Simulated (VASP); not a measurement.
# TiO2 (fluorite type) (Fm-3m) in VASP: electric field gradients with PBE

Aim: the electric field gradients of TiO2 (fluorite type) with PBE.

Program: VASP 6.6.1. These are calculated values, not measurements. Logs are shortened: lines on timing, memory, paths and dates and some standing lists are left out, and cuts for length are marked.

## (1) The cell of the first run

It takes space group Fm-3m (No. 225, cubic). The conventional cell has a = 4.830 Å, b = 4.830 Å, c = 4.830 Å, α = 90.00°, β = 90.00°, γ = 90.00°. Within 2.8 Å of Ti (site symmetry m-3m) lie 8 O at 2.09 Å. O (site symmetry -43m) has 4 Ti at 2.09 Å and 6 O at 2.41 Å within 2.8 Å.

## (2) Electric field gradients, PBE

Contents of INCAR:

```
SYSTEM = TiO2
PREC = Accurate ; ENCUT = 520
EDIFF = 1E-8 ; ISMEAR = -1
SIGMA = 0.05 ; LREAL = .False.
LASPH = .True. ; NELM = 80
ALGO = Normal ; ISIF = 2
LWAVE = .False. ; LCHARG = .False.
GGA = PE ; LEFG = .True.
NBANDS = 19
```

Contents of KPOINTS:

```
regular mesh
0
Gamma
  11 11 11
  0 0 0
```

Contents of POSCAR:

```
TiO2
1.0
    0.0000000000      2.4149992214      2.4149992214
    2.4149992214      0.0000000000      2.4149992214
    2.4149992214      2.4149992214      0.0000000000
Ti O
1 2
Direct
    0.0000000000      0.0000000000      0.0000000000
    0.2500000000      0.2500000000      0.2500000000
    0.7500000000      0.7500000000      0.7500000000
```

Potentials or basis: VASP PAW PBE potentials, release 64 (Ti_sv, O).

Started as:

```console
cat potpaw_PBE.64/Ti_sv/POTCAR potpaw_PBE.64/O/POTCAR > POTCAR
mpirun -np 1 vasp_std > vasp.out
```

OUTCAR:

```text
SYSTEM = TiO2
   PREC = Accurate
   ENCUT = 520
   EDIFF = 1E-8
   ISMEAR = -1
   LREAL = .False.
   LASPH = .True.
   NELM = 80
   ISIF = 2
   GGA = PE

 ion  position               nearest neighbor table
   1  0.000  0.000  0.000-   3 2.09   3 2.09   3 2.09   2 2.09   3 2.09   2 2.09   2 2.09   2 2.09

   2  0.250  0.250  0.250-   1 2.09   1 2.09   1 2.09   1 2.09
   3  0.750  0.750  0.750-   1 2.09   1 2.09   1 2.09   1 2.09

  LATTYP: Found a face centered cubic cell.
 ALAT       =     4.8299984428

  Lattice vectors:

 A1 = (   0.0000000000,   2.4149992214,   2.4149992214)
 A2 = (   2.4149992214,   0.0000000000,   2.4149992214)
 A3 = (   2.4149992214,   2.4149992214,   0.0000000000)

Analysis of symmetry for initial positions (statically):
=====================================================================
 Subroutine PRICEL returns:
 Original cell was already a primitive cell.

 Routine SETGRP: Setting up the symmetry group for a
 face centered cubic supercell.

 Subroutine GETGRP returns: Found 48 space group operations
 (whereof 48 operations were pure point group operations)
 out of a pool of 48 trial point group operations.

The static configuration has the point symmetry O_h .

Analysis of symmetry for dynamics (positions and initial velocities):
=====================================================================
 Subroutine PRICEL returns:
 Original cell was already a primitive cell.

 Routine SETGRP: Setting up the symmetry group for a
 face centered cubic supercell.

 Subroutine GETGRP returns: Found 48 space group operations
 (whereof 48 operations were pure point group operations)
 out of a pool of 48 trial point group operations.

The dynamic configuration has the point symmetry O_h .

 Subroutine INISYM returns: Found 48 space group operations
 (whereof 48 operations are pure point group operations),
 and found     1 'primitive' translations

----------------------------------------------------------------------------------------

                                     Primitive cell

  volume of cell :      28.1696

  direct lattice vectors                    reciprocal lattice vectors
     0.000000000  2.414999221  2.414999221    -0.207039404  0.207039404  0.207039404
     2.414999221  0.000000000  2.414999221     0.207039404 -0.207039404  0.207039404
     2.414999221  2.414999221  0.000000000     0.207039404  0.207039404 -0.207039404

  length of vectors
     3.415324652  3.415324652  3.415324652     0.358602767  0.358602767  0.358602767

  position of ions in fractional coordinates (direct lattice)
     0.000000000  0.000000000  0.000000000
     0.250000000  0.250000000  0.250000000
     0.750000000  0.750000000  0.750000000

  ion indices of the primitive-cell ions
   primitive index   ion index
                 1           1
                 2           2
                 3           3

----------------------------------------------------------------------------------------

 KPOINTS: regular mesh

Automatic generation of k-mesh.
 Grid dimensions read from file:
 generate k-points for:   11   11   11

 Generating k-lattice:

  Cartesian coordinates                     Fractional coordinates (reciprocal lattice)
    -0.018821764  0.018821764  0.018821764     0.090909091  0.000000000  0.000000000
     0.018821764 -0.018821764  0.018821764     0.000000000  0.090909091  0.000000000
     0.018821764  0.018821764 -0.018821764     0.000000000  0.000000000  0.090909091

  Length of vectors
     0.032600252  0.032600252  0.032600252

  Shift w.r.t. Gamma in fractional coordinates (k-lattice)
     0.000000000  0.000000000  0.000000000

 Subroutine IBZKPT returns following result:
 ===========================================

 Found     56 irreducible k-points:

 Following reciprocal coordinates:
            Coordinates               Weight
  0.000000  0.000000  0.000000      1.000000
  0.090909  0.000000  0.000000      8.000000
  0.181818  0.000000  0.000000      8.000000
  0.272727  0.000000  0.000000      8.000000
  0.363636  0.000000  0.000000      8.000000
  0.454545  0.000000  0.000000      8.000000
[... 16 lines left out ...]
 -0.272727  0.181818  0.000000     24.000000
 -0.181818  0.181818  0.000000     12.000000
 [... further k-points ...]
   k-points           NKPTS =     56   k-points in BZ     NKDIM =     56   number of bands    NBANDS=     19
   number of dos      NEDOS =    301   number of ions     NIONS =      3
   total plane-waves  NPLWV =  21952
   dimension x,y,z NGX =    28 NGY =   28 NGZ =   28
   dimension x,y,z NGXF=    56 NGYF=   56 NGZF=   56
   ions per type =               1   2
   NGX,Y,Z   is equivalent  to a cutoff of  13.63, 13.63, 13.63 a.u.
   NGXF,Y,Z  is equivalent  to a cutoff of  27.26, 27.26, 27.26 a.u.
 SYSTEM =  TiO2
   PREC   = accura    normal or accurate (medium, high low for compatibility)
   ISTART =      0    job   : 0-new  1-cont  2-samecut
   ICHARG =      2    charge: 1-file 2-atom 10-const
   ISPIN  =      1    spin polarized calculation?
   LNONCOLLINEAR =      F non collinear calculations
   LSORBIT =      F    spin-orbit coupling
   LASPH  =      T    aspherical Exc in radial PAW
   ENCUT  =  520.0 eV  38.22 Ry    6.18 a.u.   6.35  6.35  6.35*2*pi/ulx,y,z
   NELM   =     80;   NELMIN=  2; NELMDL= -5     # of ELM steps
   EDIFF  = 0.1E-07   stopping-criterion for ELM
   LREAL  =      F    real-space projection
   EDIFFG = 0.1E-06   stopping-criterion for IOM
   NSW    =      0    number of steps for IOM
   IBRION =     -1    ionic relax: 0-MD 1-quasi-New 2-CG
   NFREE  =      0    steps in history (QN), initial steepest desc. (CG)
   ISIF   =      2    stress and relaxation
   ISYM   =      2    0-nonsym 1-usesym 2-fastsym
   POTIM  = 0.5000    time-step for ionic-motion
   TEBEG  =    0.0;   TEEND  =   0.0 temperature during run
   PSTRESS=    0.0 pullay stress
   NELECT =      24.0000    total number of electrons
   NUPDOWN=      -1.0000    fix difference up-down
   EMIN   =  10.00;   EMAX   =-10.00  energy-range for DOS
   EFERMI =   0.00;   METHOD = LEGACY
   ISMEAR =    -1;   SIGMA  =   0.05  broadening in eV -4-tet -1-fermi 0-gaus
   EFERMI_NEDOS =   21; number of points for ismear=-14 and -15
   IALGO  =     38    algorithm
   IMIX   =      4    mixing-type and parameters
     AMIX     =   0.40;   BMIX     =  1.00
     AMIX_MAG =   1.60;   BMIX_MAG =  1.00
  volume/ion in A,a.u.               =       9.39        63.37
  Fermi-wavevector in a.u.,A,eV,Ry     =   1.551976  2.932809 32.771381  2.408629
  Thomas-Fermi vector in A             =   2.656418
   LORBIT       =      0    0 simple, 1 ext, 2 COOP (PROOUT), +10 PAW based schemes
   GGA     = PE    functional components
   LHFCALC =     F    Hartree Fock is set to
   AEXX    =    0.0000 exact exchange contribution
   IVDW    =     0    specifies the selected vdW correction
   LEPSILON=     F    determine dielectric tensor
   LRPA    =     F    only Hartree local field effects (RPA)
 non-spin polarized calculation
  energy-cutoff  :      520.00
  volume of cell :       28.17
 maximum number of plane-waves:       770
 NGX is ok and might be reduce to    28
   NGX = 13   NGY = 13   NGZ = 13

 number of electron      23.9999995 magnetization

 Free energy of the ion-electron system (eV)
  ---------------------------------------------------
  ext. energy  EPLUGINS =         0.00000000
  ---------------------------------------------------
  free energy    TOTEN  =       -26.03293202 eV

  energy without entropy =      -26.03293183  energy(sigma->0) =      -26.03293192

 E-fermi :   7.6612     XC(G=0): -12.1169

 val. band max:        7.0660380425   @ k =  -0.4545   0.4545   0.0000
 cond. band min:       8.2137709935   @ k =   0.0000   0.0000   0.0000
 fundamental gap:      1.1477329510
 Fermi energy:         7.6612103587

 k-point     1 :       0.0000    0.0000    0.0000
  band No.  band energies     occupation
      1     -50.6989      2.00000
      2     -26.7842      2.00000
      3     -26.7842      2.00000
      4     -26.7842      2.00000
      5     -12.4536      2.00000
      6      -8.7591      2.00000
[... 11 lines left out ...]
     18      14.6087      0.00000
     19      21.1904      0.00000

 k-point     2 :       0.0909    0.0000    0.0000
  band No.  band energies     occupation
      1     -50.6972      2.00000
      2     -26.8030      2.00000
      3     -26.7864      2.00000
      4     -26.7864      2.00000
      5     -12.3577      2.00000
      6      -8.8723      2.00000
[... 11 lines left out ...]
     18      14.9046      0.00000
     19      21.1051      0.00000

 k-point     3 :       0.1818    0.0000    0.0000
  band No.  band energies     occupation
      1     -50.6928      2.00000
      2     -26.8531      2.00000
      3     -26.7924      2.00000
      4     -26.7924      2.00000
      5     -12.0913      2.00000
      6      -9.1652      2.00000
[... 11 lines left out ...]
     18      15.6926      0.00000
     19      20.9263      0.00000

 k-point     4 :       0.2727    0.0000    0.0000
  band No.  band energies     occupation
      1     -50.6870      2.00000
      2     -26.9176      2.00000
      3     -26.8002      2.00000
      4     -26.8002      2.00000
      5     -11.7108      2.00000
      6      -9.5385      2.00000
[... 11 lines left out ...]
     18      16.5858      0.00000
     19      20.8453      0.00000

 k-point     5 :       0.3636    0.0000    0.0000
  band No.  band energies     occupation
      1     -50.6817      2.00000
      2     -26.9757      2.00000
      3     -26.8073      2.00000
      4     -26.8073      2.00000
      5     -11.2997      2.00000
      6      -9.9061      2.00000
[... 11 lines left out ...]
     18      17.1225      0.00000
     19      21.0723      0.00000
[... 334 lines left out ...]
      2     -26.9916      2.00000
      3     -26.8597      2.00000
      4     -26.8226      2.00000
      5     -10.7374      2.00000
      6     -10.3017      2.00000
[... 11 lines left out ...]
     18      17.8056      0.00000
     19      21.7611      0.00000

 k-point    22 :      -0.3636    0.1818    0.0000
  band No.  band energies     occupation
      1     -50.6766      2.00000
      2     -26.9796      2.00000
      3     -26.8639      2.00000
      4     -26.8164      2.00000
      5     -10.8750      2.00000
      6     -10.1923      2.00000
[... 11 lines left out ...]
     18      17.7731      0.00000
     19      21.6901      0.00000

 k-point    23 :      -0.2727    0.1818    0.0000
  band No.  band energies     occupation
      1     -50.6802      2.00000
      2     -26.9495      2.00000
      3     -26.8550      2.00000
      4     -26.8076      2.00000
      5     -11.2132      2.00000
      6      -9.9283      2.00000
[... 11 lines left out ...]
     18      17.4761      0.00000
     19      21.3340      0.00000

 k-point    24 :      -0.1818    0.1818    0.0000
  band No.  band energies     occupation
      1     -50.6851      2.00000
      2     -26.9126      2.00000
      3     -26.8334      2.00000
      4     -26.7990      2.00000
      5     -11.5840      2.00000
      6      -9.6309      2.00000
[... 11 lines left out ...]
     18      16.8574      0.00000
     19      21.0406      0.00000

 [... further k-points ...]

------------------------ aborting loop because EDIFF is reached ----------------------------------------

  FORCE on cell =-STRESS in cart. coord.  units (eV):
  Direction    XX          YY          ZZ          XY          YZ          ZX
  --------------------------------------------------------------------------------------
  -------------------------------------------------------------------------------------
  Total        0.1389775      0.1389775      0.1389775     -0.0000000      0.0000000      0.0000000
  in kB        7.9044942      7.9044942      7.9044942     -0.0000000      0.0000000      0.0000000
  external PRESSURE =       7.9044942 kB  Pullay stress =       0.0000000 kB

 VOLUME and BASIS-vectors are now :
 -----------------------------------------------------------------------------
  energy-cutoff  :      520.00
  volume of cell :       28.17
      direct lattice vectors                 reciprocal lattice vectors
     0.000000000  2.414999221  2.414999221    -0.207039404  0.207039404  0.207039404
     2.414999221  0.000000000  2.414999221     0.207039404 -0.207039404  0.207039404
     2.414999221  2.414999221  0.000000000     0.207039404  0.207039404 -0.207039404

 POSITION                                       TOTAL-FORCE (eV/Angst)
 -----------------------------------------------------------------------------------
      0.00000      0.00000      0.00000        -0.000000      0.000000      0.000000
      1.20750      1.20750      1.20750        -0.000000     -0.000000     -0.000000
      3.62250      3.62250      3.62250         0.000000     -0.000000      0.000000
 -----------------------------------------------------------------------------------
    total drift:                                0.000000     -0.000000      0.000000

  FREE ENERGIE OF THE ION-ELECTRON SYSTEM (eV)
  ---------------------------------------------------
  free  energy   TOTEN  =       -26.0329320196 eV

  energy  without entropy=      -26.0329318290  energy(sigma->0) =      -26.03293192

 Electric field gradients (V/A^2)
---------------------------------------------------------------------
 ion       V_xx      V_yy      V_zz      V_xy      V_xz      V_yz
---------------------------------------------------------------------
   1      -0.000     0.000    -0.000     0.000     0.000     0.000
   2       0.000    -0.000     0.000    -0.001    -0.001    -0.001
   3       0.000    -0.000     0.000    -0.001    -0.001    -0.001
---------------------------------------------------------------------

 Electric field gradients after diagonalization (V/A^2)
 (convention: |V_zz| > |V_xx| > |V_yy|)
----------------------------------------------------------------------
 ion       V_xx      V_yy      V_zz     asymmetry (V_yy - V_xx)/ V_zz
----------------------------------------------------------------------
   1      -0.000    -0.000     0.001       0.000
   2       0.001     0.001    -0.002       0.000
   3       0.001     0.001    -0.002       0.000
----------------------------------------------------------------------

           NMR quadrupolar parameters

 Cq : quadrupolar parameter    Cq=e*Q*V_zz/h
 eta: asymmetry parameters     (V_yy - V_xx)/ V_zz
 Q  : nuclear electric quadrupole moment in mb (millibarn)
----------------------------------------------------------------------
 ion       Cq(MHz)       eta       Q (mb)
----------------------------------------------------------------------
   1       0.000       0.000       1.000
   2      -0.000       0.000       1.000
   3      -0.000       0.000       1.000
----------------------------------------------------------------------
```

Wall time 90 s (1 thread of Intel Xeon 8259CL, shared host); peak memory 0.17 GiB.

What came out:

* Free energy: -26.0329 eV
* Pressure: 0.8 GPa
* Band gap on the k mesh: 1.15 eV (least direct gap 1.84 eV)
* Largest electric field gradient by atom: zero within the noise of the run

Levels at points of the mesh, in eV from the valence-band top:
| k point | band 10 | band 11 | band 12 | band 13 | band 14 | band 15 |
| --- | --- | --- | --- | --- | --- | --- |
| (0.00, 0.00, 0.00) | -0.81 | -0.81 | -0.81 | 1.15 | 1.15 | 5.25 |

Caveat: an odd mesh through Γ misses points on the zone boundary, where band edges can lie.
